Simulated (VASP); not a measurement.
# Be3ZnSe4 in VASP: a series of runs, part 2 of 2

VASP 6.6.1.

## Step 5: Relaxation of cell and atoms, PBE

Input file INCAR:

```
SYSTEM = Be3ZnSe4
PREC = Accurate
ENCUT = 600
EDIFF = 1E-6
ISMEAR = 0
SIGMA = 0.02
LREAL = .False.
LASPH = .True.
NELM = 100
ALGO = Normal
ISIF = 3
LWAVE = .False.
LCHARG = .False.
GGA = PE
IBRION = 2
NSW = 100
EDIFFG = -0.01
```

Input file KPOINTS:

```
Automatic mesh
0
Gamma
  4 4 4
  0 0 0
```

Input file POSCAR:

```
Be3ZnSe4
1.0
    5.3199647473      0.0000000000      0.0000000000
    0.0000000000      5.3199647473      0.0000000000
    0.0000000000      0.0000000000      5.3199647473
Be Zn Se
3 1 4
Direct
    0.5000000000      0.0000000000      0.0000000000
    0.0000000000      0.0000000000      0.5000000000
    0.0000000000      0.5000000000      0.0000000000
    0.5000000000      0.5000000000      0.5000000000
    0.7627674083      0.2372325917      0.7627674083
    0.7627674083      0.7627674083      0.2372325917
    0.2372325917      0.2372325917      0.2372325917
    0.2372325917      0.7627674083      0.7627674083
```

Potentials or basis: VASP PAW PBE potentials, release 64 (Be, Zn, Se).

Run with:

```console
cat potpaw_PBE.64/Be/POTCAR potpaw_PBE.64/Zn/POTCAR potpaw_PBE.64/Se/POTCAR > POTCAR
mpirun -np 1 vasp_std > vasp.out
```

OUTCAR:

```text
SYSTEM = Be3ZnSe4
   PREC = Accurate
   ENCUT = 600
   EDIFF = 1E-6
   ISMEAR = 0
   LREAL = .False.
   LASPH = .True.
   NELM = 100
   ISIF = 3
   GGA = PE
   IBRION = 2
   NSW = 100
   EDIFFG = -0.01

 ion  position               nearest neighbor table
   1  0.500  0.000  0.000-   5 2.27   6 2.27   7 2.27   8 2.27
   2  0.000  0.000  0.500-   5 2.27   6 2.27   7 2.27   8 2.27
   3  0.000  0.500  0.000-   5 2.27   6 2.27   7 2.27   8 2.27
   4  0.500  0.500  0.500-   5 2.42   6 2.42   7 2.42   8 2.42
   5  0.763  0.237  0.763-   1 2.27   2 2.27   3 2.27   4 2.42
   6  0.763  0.763  0.237-   1 2.27   2 2.27   3 2.27   4 2.42
   7  0.237  0.237  0.237-   1 2.27   2 2.27   3 2.27   4 2.42
   8  0.237  0.763  0.763-   1 2.27   2 2.27   3 2.27   4 2.42

  LATTYP: Found a simple cubic cell.
 ALAT       =     5.3199647473

  Lattice vectors:

 A1 = (   5.3199647473,   0.0000000000,   0.0000000000)
 A2 = (   0.0000000000,   5.3199647473,   0.0000000000)
 A3 = (   0.0000000000,   0.0000000000,   5.3199647473)

Analysis of symmetry for initial positions (statically):
=====================================================================
 Subroutine PRICEL returns:
 Original cell was already a primitive cell.

 Routine SETGRP: Setting up the symmetry group for a
 simple cubic supercell.

 Subroutine GETGRP returns: Found 24 space group operations
 (whereof 24 operations were pure point group operations)
 out of a pool of 48 trial point group operations.

The static configuration has the point symmetry T_d .

[... 186 lines left out ...]
      4.05790      1.26207      4.05790         0.009605     -0.009605      0.009605
      4.05790      4.05790      1.26207         0.009605      0.009605     -0.009605
      1.26207      1.26207      1.26207        -0.009605     -0.009605     -0.009605
      1.26207      4.05790      4.05790        -0.009605      0.009605      0.009605
 -----------------------------------------------------------------------------------
    total drift:                                0.000000      0.000000     -0.000000

  FREE ENERGIE OF THE ION-ELECTRON SYSTEM (eV)
  ---------------------------------------------------
  free  energy   TOTEN  =       -32.3842217524 eV

  energy  without entropy=      -32.3842217524  energy(sigma->0) =      -32.38422175

--------------------------------------- Ionic step        2  -------------------------------------------

 number of electron      42.0000016 magnetization

 Free energy of the ion-electron system (eV)
  ---------------------------------------------------
  ext. energy  EPLUGINS =         0.00000000
  ---------------------------------------------------
  free energy    TOTEN  =       -32.38449816 eV

  energy without entropy =      -32.38449816  energy(sigma->0) =      -32.38449816

 E-fermi :   2.7715     XC(G=0):  -9.3155

 val. band max:        2.6520404540   @ k =   0.0000   0.0000   0.0000
 cond. band min:       5.4046860109   @ k =   0.0000   0.0000   0.0000
 fundamental gap:      2.7526455569
 Fermi energy:         2.7715202283

 k-point     1 :       0.0000    0.0000    0.0000
  band No.  band energies     occupation
      1     -10.8675      2.00000
      2      -9.3486      2.00000
      3      -9.3486      2.00000
      4      -9.3486      2.00000
      5      -3.5548      2.00000
      6      -3.5548      2.00000
[... 279 lines left out ...]
     25       6.4578      0.00000
     26       8.2355      0.00000

------------------------ aborting loop because EDIFF is reached ----------------------------------------

  FORCE on cell =-STRESS in cart. coord.  units (eV):
  Direction    XX          YY          ZZ          XY          YZ          ZX
  --------------------------------------------------------------------------------------
  -------------------------------------------------------------------------------------
  Total       -0.0240650     -0.0240650     -0.0240650     -0.0000000      0.0000000      0.0000000
  in kB       -0.2552206     -0.2552206     -0.2552206     -0.0000000      0.0000000      0.0000000
  external PRESSURE =      -0.2552206 kB  Pullay stress =       0.0000000 kB

 VOLUME and BASIS-vectors are now :
 -----------------------------------------------------------------------------
  energy-cutoff  :      600.00
  volume of cell :      151.07
      direct lattice vectors                 reciprocal lattice vectors
     5.325909070  0.000000000  0.000000000     0.187761373 -0.000000000 -0.000000000
     0.000000000  5.325909070 -0.000000000    -0.000000000  0.187761373  0.000000000
     0.000000000 -0.000000000  5.325909070    -0.000000000  0.000000000  0.187761373

 POSITION                                       TOTAL-FORCE (eV/Angst)
 -----------------------------------------------------------------------------------
      2.66295      0.00000      0.00000        -0.000000     -0.000000      0.000000
      5.32591     -0.00000      2.66295        -0.000000      0.000000      0.000000
      0.00000      2.66295     -0.00000        -0.000000      0.000000      0.000000
      2.66295      2.66295      2.66295        -0.000000     -0.000000      0.000000
      4.06289      1.26302      4.06289         0.001250     -0.001250      0.001250
      4.06289      4.06289      1.26302         0.001250      0.001250     -0.001250
      1.26302      1.26302      1.26302        -0.001250     -0.001250     -0.001250
      1.26302      4.06289      4.06289        -0.001250      0.001250      0.001250
 -----------------------------------------------------------------------------------
    total drift:                                0.000000      0.000000     -0.000000

  FREE ENERGIE OF THE ION-ELECTRON SYSTEM (eV)
  ---------------------------------------------------
  free  energy   TOTEN  =       -32.3844981559 eV

  energy  without entropy=      -32.3844981559  energy(sigma->0) =      -32.38449816

 reached required accuracy - stopping structural energy minimisation
```

OSZICAR:

```text
N       E                     dE             d eps       ncg     rms          rms(c)
DAV:   1     0.276906847016E+03    0.27691E+03   -0.19417E+04   520   0.167E+03
DAV:   2    -0.312989241073E+01   -0.28004E+03   -0.27277E+03   592   0.325E+02
DAV:   3    -0.324631327626E+02   -0.29333E+02   -0.29160E+02   650   0.112E+02
[... 14 lines left out ...]
DAV:   2    -0.323849248426E+02    0.24254E-02   -0.99910E-03   636   0.193E+00    0.142E-01
DAV:   3    -0.323845775383E+02    0.34730E-03   -0.93280E-04   566   0.175E-01    0.657E-02
DAV:   4    -0.323845132597E+02    0.64279E-04   -0.64650E-05   630   0.548E-02    0.366E-02
DAV:   5    -0.323844976723E+02    0.15587E-04   -0.11117E-05   724   0.544E-02    0.594E-03
DAV:   6    -0.323844981559E+02   -0.48359E-06   -0.60986E-06   492   0.251E-02
   2 F= -.32384498E+02 E0= -.32384498E+02  d E =-.276403E-03
```

Wall time 90 s (1 thread of AMD EPYC 7R13 (Zen 3), shared host); peak memory 0.32 GiB.

What came out:

* Free energy: -32.3845 eV
* Relaxed volume: 18.88 Å³/atom
* Relaxed cell: a = 5.326 Å, b = 5.326 Å, c = 5.326 Å, α = 90.00°, β = 90.00°, γ = 90.00°
* Space group after relaxing (to 0.1 Å): P-43m (No. 215)
* Energy gained by relaxing: 0.0 meV/atom
* Ionic steps: 2
* Pressure after relaxing: 0.0 GPa
* Band gap on the k mesh: 2.75 eV

Forces on the atoms (eV/Å):
```
Be   0.000  0.000  0.000
Be   0.000  0.000  0.000
Be   0.000  0.000  0.000
Zn   0.000  0.000  0.000
Se   0.001 -0.001  0.001
Se   0.001  0.001 -0.001
Se  -0.001 -0.001 -0.001
Se  -0.001  0.001  0.001
```

The path:
| step | energy change (eV) | largest force (eV/Å) | pressure (GPa) | volume (Å³) |
| --- | --- | --- | --- | --- |
| 1 | 0.0000 | 0.0166 | 0.20 | 150.57 |
| 2 | -0.0003 | 0.0022 | -0.03 | 151.07 |

Final structure:
```cif
data_structure
_symmetry_space_group_name_H-M 'P 1'
_symmetry_Int_Tables_number 1
_cell_length_a 5.3259
_cell_length_b 5.3259
_cell_length_c 5.3259
_cell_angle_alpha 90.000
_cell_angle_beta 90.000
_cell_angle_gamma 90.000
_cell_volume 151.07
loop_
_atom_site_label
_atom_site_type_symbol
_atom_site_fract_x
_atom_site_fract_y
_atom_site_fract_z
_atom_site_occupancy
Be1 Be 0.50000 0.00000 0.00000 1
Be2 Be 0.00000 0.00000 0.50000 1
Be3 Be 0.00000 0.50000 0.00000 1
Zn1 Zn 0.50000 0.50000 0.50000 1
Se1 Se 0.76285 0.23715 0.76285 1
Se2 Se 0.76285 0.76285 0.23715 1
Se3 Se 0.23715 0.23715 0.23715 1
Se4 Se 0.23715 0.76285 0.76285 1
```

A k mesh can miss the band edges.

## Step 6: Single point, PBE

Input file INCAR:

```
SYSTEM = Be3ZnSe4
  PREC = Accurate
  ENCUT = 520
  EDIFF = 1E-6
  ISMEAR = 0
  SIGMA = 0.1
  LREAL = .FALSE.
  LASPH = .TRUE.
  NELM = 60
  ALGO = Normal
  ISIF = 2
  LWAVE = .FALSE.
  LCHARG = .FALSE.
  GGA = PE
  NBANDS = 31
```

Input file KPOINTS:

```
Automatic mesh
0
G
  4 4 4
  0 0 0
```

Input file POSCAR:

```
Be3ZnSe4
1.0
    5.3269476872      0.0007821749      0.0020917517
    0.0007570853      5.3266094888     -0.0006001624
    0.0018127005     -0.0006515735      5.3121484499
Be Zn Se
3 1 4
Direct
    0.5000050848     -0.0002899954     -0.0003965908
    0.0000942875      0.0002087495      0.4999468495
   -0.0001759283      0.5005511313      0.0003319712
    0.4999082994      0.4993039647      0.5000495887
    0.7630112632      0.2373572213      0.7628653548
    0.7625345418      0.7627836984      0.2375669640
    0.2372837479      0.2372528122      0.2369872944
    0.2373387039      0.7628324181      0.7626485681
```

Potentials or basis: VASP PAW PBE potentials, release 64 (Be, Zn, Se).

Run with:

```console
cat potpaw_PBE.64/Be/POTCAR potpaw_PBE.64/Zn/POTCAR potpaw_PBE.64/Se/POTCAR > POTCAR
mpirun -np 1 vasp_std > vasp.out
```

Wall time 2.2 min (1 thread of AMD EPYC 7R13 (Zen 3), shared host); peak memory 0.3 GiB.

The run converged. Its results:

```
Free energy            : -32.3843 eV
Pressure               : 0.1 GPa
Largest force          : 0.021 eV/Å
Band gap on the k mesh : 2.73 eV
```

Forces on the atoms (eV/Å):
```
Be   0.005  0.007  0.008
Be   0.001 -0.004 -0.001
Be   0.006 -0.009 -0.006
Zn   0.002  0.009  0.000
Se   0.007 -0.011  0.014
Se   0.009  0.014 -0.012
Se  -0.015 -0.011 -0.010
Se  -0.015  0.005  0.008
```

Stress tensor (GPa, compression positive):
```
 0.07 -0.02 -0.03
-0.02  0.08  0.02
-0.03  0.02  0.25
```

Levels at points of the mesh, in eV from the valence-band top:
```csv
k point,band 18,band 19,band 20,band 21,band 22,band 23,band 24,band 25
"(0.00, 0.00, 0.00)",-2.41,-0.01,-0.01,0.00,2.73,2.74,2.74,2.94
"(0.50, 0.00, 0.00)",-1.75,-1.74,-1.16,-1.15,3.52,4.03,4.95,5.13
"(0.00, 0.50, 0.00)",-1.75,-1.74,-1.16,-1.15,3.52,4.03,4.95,5.13
"(0.50, 0.50, 0.00)",-1.61,-1.10,-0.81,-0.81,4.48,4.60,4.60,5.28
"(0.00, 0.00, 0.50)",-1.76,-1.76,-1.17,-1.17,3.51,4.02,4.95,5.13
"(0.50, 0.00, 0.50)",-1.59,-1.08,-0.79,-0.79,4.50,4.62,4.63,5.30
"(0.00, 0.50, 0.50)",-1.59,-1.08,-0.79,-0.79,4.50,4.62,4.62,5.30
"(0.50, 0.50, 0.50)",-1.20,-0.59,-0.59,-0.57,3.08,3.80,3.80,3.81
```

A k mesh can miss the band edges.

## Step 7: The runs side by side

| task | cell | cutoff (eV) | smearing | gap on the mesh (eV) | pressure (GPa) | relaxed volume (Å³/atom) | largest force (eV/Å) |
| --- | --- | --- | --- | --- | --- | --- | --- |
| single point | a = 5.320 Å, 8 atoms, atomic positions A | 520 | gaussian 0.02 eV | 2.75 | 0.2 | - | 0.02 |
| single point | a = 5.320 Å, 8 atoms, atomic positions A | 520 | gaussian 0.1 eV | 2.75 | 0.2 | - | 0.02 |
| relaxation of cell and atoms | relaxed from a = 5.306 Å, 8 atoms, atomic positions B | 600 | gaussian 0.1 eV | 2.75 | 0.1 | 18.84 | - |
| relaxation of cell and atoms | relaxed from a = 5.320 Å, 8 atoms, atomic positions A | 600 | gaussian 0.02 eV | 2.75 | 0.0 | 18.88 | - |
| single point | a = 5.327, b = 5.327, c = 5.312 Å, 8 atoms, atomic positions C | 520 | gaussian 0.1 eV | 2.73 | 0.1 | - | 0.02 |

Alike in all rows: level PBE; potentials or basis VASP PAW PBE potentials, release 64 (Be, Zn, Se); no spin polarisation; k mesh 4 × 4 × 4.

Absolute energies hang on the potentials; compare differences alone.
